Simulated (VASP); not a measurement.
A run of VASP 6.6.1:

Contents of INCAR:

```
PREC = Accurate
ENCUT = 400
EDIFF = 1E-6
ISMEAR = 0
SIGMA = 0.01
LREAL = F
LASPH = T
NELM = 120
ALGO = Normal
ISIF = 2
LWAVE = F
LCHARG = F
LDIPOL = T
IDIPOL = 3
DIPOL = 0.5 0.5 0.500
GGA = PE
IVDW = 12
NBANDS = 16
GGA_COMPAT = F
NELMDL = -8
```

KPOINTS

```
regular mesh
0
Gamma
  9 9 1
```

File POSCAR:

```
GaSb
1.0
    4.3580000000      0.0000000000      0.0000000000
   -2.1790000000      3.7741387097      0.0000000000
    0.0000000000      0.0000000000     28.0000000000
Ga Sb
1 1
Direct
    0.3333333333      0.6666666667      0.5053928571
    0.6666666667      0.3333333333      0.4946071429
```

Potentials or basis: VASP PAW PBE potentials, release 64 (Ga_d, Sb).

Run with:

```console
$ cat potpaw_PBE.64/Ga_d/POTCAR potpaw_PBE.64/Sb/POTCAR > POTCAR
$ mpirun -np 1 vasp_std > vasp.out
```

Hardware: 1 thread of Intel Xeon 8259CL, with other jobs on the host.

Q: Estimate the wall time of this run.

A: It took 2.7 min on 1 thread of Intel Xeon 8259CL (shared host), peak memory 0.39 GiB. Counts: scf iterations 24, k points 12.
